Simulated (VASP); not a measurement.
# Mg (Fm-3m) in VASP: notebook

Mg is run at these levels: PBEsol; tasks: single point, relaxation of cell and atoms.

Everything below comes from runs of VASP 6.6.1. Logs are shortened: lines on timing, memory, paths and dates and some standing lists are left out, and cuts for length are marked.

### 1 The cell of the first run

It takes space group Fm-3m (No. 225, cubic). Conventional cell: a = 4.493 Å, b = 4.493 Å, c = 4.493 Å, α = 90.00°, β = 90.00°, γ = 90.00°. Within 4.2 Å of Mg (site symmetry m-3m) lie 12 Mg at 3.18 Å.

This isn't the form of Mg at room conditions, which is hcp.

### 2 Single point, PBEsol

Contents of INCAR:

```
PREC     = Accurate       # precision mode
ENCUT    = 600            # plane-wave cutoff, eV
EDIFF    = 1E-6           # SCF threshold, eV
ISMEAR   = 0              # smearing method
SIGMA    = 0.05           # smearing width, eV
LREAL    = F              # projectors in reciprocal space
LASPH    = T              # aspherical terms in the spheres
NELM     = 120            # most SCF steps
ALGO     = Normal         # electronic algorithm
ISIF     = 2              # what is computed and relaxed
LWAVE    = F              # write WAVECAR
LCHARG   = F              # write CHGCAR
GGA      = PS             # functional
NBANDS   = 7              # bands
GGA_COMPAT= F
```

Contents of KPOINTS:

```
regular mesh
0
Gamma
  9 9 9
```

Contents of POSCAR:

```
Mg
1.0
    0.0000000000      2.2464338968      2.2464338968
    2.2464338968      0.0000000000      2.2464338968
    2.2464338968      2.2464338968      0.0000000000
Mg
1
Direct
    0.0000000000      0.0000000000      0.0000000000
```

Potentials or basis: VASP PAW PBE potentials, release 64 (Mg).

Launch:

```
$ cat potpaw_PBE.64/Mg/POTCAR > POTCAR
$ mpirun -np 1 vasp_std > vasp.out
```

OUTCAR:

```text
PREC = Accurate
   ENCUT = 600
   EDIFF = 1E-6
   ISMEAR = 0
   LREAL = F
   LASPH = T
   NELM = 120
   ISIF = 2
   GGA = PS

 ion  position               nearest neighbor table
   1  0.000  0.000  0.000-

  LATTYP: Found a face centered cubic cell.
 ALAT       =     4.4928677936

  Lattice vectors:

 A1 = (   0.0000000000,   2.2464338968,   2.2464338968)
 A2 = (   2.2464338968,   0.0000000000,   2.2464338968)
 A3 = (   2.2464338968,   2.2464338968,   0.0000000000)

Analysis of symmetry for initial positions (statically):
=====================================================================
 Subroutine PRICEL returns:
 Original cell was already a primitive cell.

 Routine SETGRP: Setting up the symmetry group for a
 face centered cubic supercell.

 Subroutine GETGRP returns: Found 48 space group operations
 (whereof 48 operations were pure point group operations)
 out of a pool of 48 trial point group operations.

The static configuration has the point symmetry O_h .

Analysis of symmetry for dynamics (positions and initial velocities):
=====================================================================
 Subroutine PRICEL returns:
 Original cell was already a primitive cell.

 Routine SETGRP: Setting up the symmetry group for a
 face centered cubic supercell.

 Subroutine GETGRP returns: Found 48 space group operations
 (whereof 48 operations were pure point group operations)
 out of a pool of 48 trial point group operations.

The dynamic configuration has the point symmetry O_h .

 Subroutine INISYM returns: Found 48 space group operations
 (whereof 48 operations are pure point group operations),
 and found     1 'primitive' translations

----------------------------------------------------------------------------------------

                                     Primitive cell

  volume of cell :      22.6731

  direct lattice vectors                    reciprocal lattice vectors
     0.000000000  2.246433897  2.246433897    -0.222574989  0.222574989  0.222574989
     2.246433897  0.000000000  2.246433897     0.222574989 -0.222574989  0.222574989
     2.246433897  2.246433897  0.000000000     0.222574989  0.222574989 -0.222574989

  length of vectors
     3.176937284  3.176937284  3.176937284     0.385511190  0.385511190  0.385511190

  position of ions in fractional coordinates (direct lattice)
     0.000000000  0.000000000  0.000000000

  ion indices of the primitive-cell ions
   primitive index   ion index
                 1           1

----------------------------------------------------------------------------------------

 KPOINTS: regular mesh

Automatic generation of k-mesh.
 Grid dimensions read from file:
 generate k-points for:    9    9    9

 Generating k-lattice:

  Cartesian coordinates                     Fractional coordinates (reciprocal lattice)
    -0.024730554  0.024730554  0.024730554     0.111111111  0.000000000  0.000000000
     0.024730554 -0.024730554  0.024730554     0.000000000  0.111111111  0.000000000
     0.024730554  0.024730554 -0.024730554     0.000000000  0.000000000  0.111111111

  Length of vectors
     0.042834577  0.042834577  0.042834577

  Shift w.r.t. Gamma in fractional coordinates (k-lattice)
     0.000000000  0.000000000  0.000000000

 Subroutine IBZKPT returns following result:
 ===========================================

 Found     35 irreducible k-points:

 Following reciprocal coordinates:
            Coordinates               Weight
  0.000000  0.000000  0.000000      1.000000
  0.111111  0.000000  0.000000      8.000000
  0.222222  0.000000  0.000000      8.000000
  0.333333  0.000000  0.000000      8.000000
  0.444444  0.000000  0.000000      8.000000
  0.111111  0.111111  0.000000      6.000000
[... 16 lines left out ...]
 -0.333333  0.333333  0.000000     12.000000
  0.444444  0.444444  0.000000      6.000000
 [... further k-points ...]
   k-points           NKPTS =     35   k-points in BZ     NKDIM =     35   number of bands    NBANDS=      7
   number of dos      NEDOS =    301   number of ions     NIONS =      1
   total plane-waves  NPLWV =  21952
   dimension x,y,z NGX =    28 NGY =   28 NGZ =   28
   dimension x,y,z NGXF=    56 NGYF=   56 NGZF=   56
   ions per type =               1
   NGX,Y,Z   is equivalent  to a cutoff of  14.65, 14.65, 14.65 a.u.
   NGXF,Y,Z  is equivalent  to a cutoff of  29.30, 29.30, 29.30 a.u.
 SYSTEM =  unknown system
   PREC   = accura    normal or accurate (medium, high low for compatibility)
   ISTART =      0    job   : 0-new  1-cont  2-samecut
   ICHARG =      2    charge: 1-file 2-atom 10-const
   ISPIN  =      1    spin polarized calculation?
   LNONCOLLINEAR =      F non collinear calculations
   LSORBIT =      F    spin-orbit coupling
   LASPH  =      T    aspherical Exc in radial PAW
   ENCUT  =  600.0 eV  44.10 Ry    6.64 a.u.   6.35  6.35  6.35*2*pi/ulx,y,z
   NELM   =    120;   NELMIN=  2; NELMDL= -5     # of ELM steps
   EDIFF  = 0.1E-05   stopping-criterion for ELM
   LREAL  =      F    real-space projection
   EDIFFG = 0.1E-04   stopping-criterion for IOM
   NSW    =      0    number of steps for IOM
   IBRION =     -1    ionic relax: 0-MD 1-quasi-New 2-CG
   NFREE  =      0    steps in history (QN), initial steepest desc. (CG)
   ISIF   =      2    stress and relaxation
   ISYM   =      2    0-nonsym 1-usesym 2-fastsym
   POTIM  = 0.5000    time-step for ionic-motion
   TEBEG  =    0.0;   TEEND  =   0.0 temperature during run
   PSTRESS=    0.0 pullay stress
   NELECT =       2.0000    total number of electrons
   NUPDOWN=      -1.0000    fix difference up-down
   EMIN   =  10.00;   EMAX   =-10.00  energy-range for DOS
   EFERMI =   0.00;   METHOD = LEGACY
   ISMEAR =     0;   SIGMA  =   0.05  broadening in eV -4-tet -1-fermi 0-gaus
   EFERMI_NEDOS =   21; number of points for ismear=-14 and -15
   IALGO  =     38    algorithm
   IMIX   =      4    mixing-type and parameters
     AMIX     =   0.40;   BMIX     =  1.00
     AMIX_MAG =   1.60;   BMIX_MAG =  1.00
  volume/ion in A,a.u.               =      22.67       153.01
  Fermi-wavevector in a.u.,A,eV,Ry     =   0.728754  1.377146  7.225822  0.531083
  Thomas-Fermi vector in A             =   1.820306
   LORBIT       =      0    0 simple, 1 ext, 2 COOP (PROOUT), +10 PAW based schemes
   GGA     = PS    functional components
   LHFCALC =     F    Hartree Fock is set to
   AEXX    =    0.0000 exact exchange contribution
   IVDW    =     0    specifies the selected vdW correction
   LEPSILON=     F    determine dielectric tensor
   LRPA    =     F    only Hartree local field effects (RPA)
 non-spin polarized calculation
 Gauss-broadening in eV      SIGMA  =   0.05
  energy-cutoff  :      600.00
  volume of cell :       22.67
 maximum number of plane-waves:       769
 NGX is ok and might be reduce to    28

 number of electron       2.0000000 magnetization

 Free energy of the ion-electron system (eV)
  ---------------------------------------------------
  ext. energy  EPLUGINS =         0.00000000
  ---------------------------------------------------
  free energy    TOTEN  =        -1.70531123 eV

  energy without entropy =       -1.70458147  energy(sigma->0) =       -1.70494635

 E-fermi :   2.5814     XC(G=0):  -8.5737

 val. band max:        2.5257787992   @ k =  -0.4444   0.2222   0.0000
 cond. band min:       2.5860142388   @ k =  -0.4444   0.4444   0.0000
 fundamental gap:      0.0602354396
 Fermi energy:         2.5814474243

 k-point     1 :       0.0000    0.0000    0.0000
  band No.  band energies     occupation
      1      -4.3273      2.00000
      2      15.0663      0.00000
      3      15.0663      0.00000
      4      15.0663      0.00000
      5      17.0672      0.00000
      6      17.0672      0.00000
      7      17.0672      0.00000

 k-point     2 :       0.1111    0.0000    0.0000
  band No.  band energies     occupation
      1      -4.0507      2.00000
      2      12.0741      0.00000
      3      14.5717      0.00000
      4      14.5717      0.00000
      5      16.8882      0.00000
      6      18.0268      0.00000
      7      18.0268      0.00000

 k-point     3 :       0.2222    0.0000    0.0000
  band No.  band energies     occupation
      1      -3.2259      2.00000
      2       8.4759      0.00000
      3      14.0003      0.00000
      4      14.0003      0.00000
      5      16.3706      0.00000
      6      17.6343      0.00000
      7      17.6343      0.00000

 k-point     4 :       0.3333    0.0000    0.0000
  band No.  band energies     occupation
      1      -1.8672      2.00000
      2       5.2217      0.00000
      3      13.7790      0.00000
      4      13.7790      0.00000
      5      16.0590      0.00000
      6      16.0590      0.00000
      7      16.1309      0.00000

 k-point     5 :       0.4444    0.0000    0.0000
  band No.  band energies     occupation
      1      -0.0042      2.00000
      2       2.4048      2.00000
      3      13.9008      0.00000
      4      13.9008      0.00000
      5      15.0245      0.00000
      6      15.0245      0.00000
      7      16.2182      0.00000
[... 161 lines left out ...]
 k-point    22 :      -0.4444    0.3333    0.0000
  band No.  band energies     occupation
      1       2.0463      2.00000
      2       4.3308      0.00000
      3       5.5201      0.00000
      4      10.3411      0.00000
      5      11.3889      0.00000
      6      17.1718      0.00000
      7      22.3720      0.00000

 k-point    23 :      -0.3333    0.3333    0.0000
  band No.  band energies     occupation
      1       2.0675      2.00000
      2       3.9103      0.00000
      3       5.2015      0.00000
      4      11.0389      0.00000
      5      12.2447      0.00000
      6      20.4419      0.00000
      7      21.4305      0.00000

 k-point    24 :       0.4444    0.4444    0.0000
  band No.  band energies     occupation
      1       1.3691      2.00000
      2       4.6539      0.00000
      3       8.8496      0.00000
      4       9.7243      0.00000
      5       9.7243      0.00000
      6      12.6531      0.00000
      7      25.8780      0.00000

 [... further k-points ...]

------------------------ aborting loop because EDIFF is reached ----------------------------------------

  FORCE on cell =-STRESS in cart. coord.  units (eV):
  Direction    XX          YY          ZZ          XY          YZ          ZX
  --------------------------------------------------------------------------------------
  -------------------------------------------------------------------------------------
  Total       -0.0056321     -0.0056321     -0.0056321     -0.0000000      0.0000000      0.0000000
  in kB       -0.3979908     -0.3979908     -0.3979908     -0.0000000      0.0000000      0.0000000
  external PRESSURE =      -0.3979908 kB  Pullay stress =       0.0000000 kB

 VOLUME and BASIS-vectors are now :
 -----------------------------------------------------------------------------
  energy-cutoff  :      600.00
  volume of cell :       22.67
      direct lattice vectors                 reciprocal lattice vectors
     0.000000000  2.246433897  2.246433897    -0.222574989  0.222574989  0.222574989
     2.246433897  0.000000000  2.246433897     0.222574989 -0.222574989  0.222574989
     2.246433897  2.246433897  0.000000000     0.222574989  0.222574989 -0.222574989

 POSITION                                       TOTAL-FORCE (eV/Angst)
 -----------------------------------------------------------------------------------
      0.00000      0.00000      0.00000        -0.000000     -0.000000      0.000000
 -----------------------------------------------------------------------------------
    total drift:                                0.000000      0.000000     -0.000000

  FREE ENERGIE OF THE ION-ELECTRON SYSTEM (eV)
  ---------------------------------------------------
  free  energy   TOTEN  =        -1.7053112326 eV

  energy  without entropy=       -1.7045814733  energy(sigma->0) =       -1.70494635
```

Wall time 10 s (1 thread of Intel Xeon 8259CL, shared host); peak memory 0.15 GiB.

Results:

| Item | Value |
| --- | --- |
| Free energy | -1.7053 eV |
| Pressure | 0.0 GPa |
| Band gap on the k mesh | zero (bands 1 and 2 overlap by 1.41 eV) |

Caveat: the PAW data sets were made with another functional, which shifts forces and pressure a little.

(Continued in part 2 of 2.)

The gap in the log of VASP goes by the Fermi energy; the results here count the filled bands.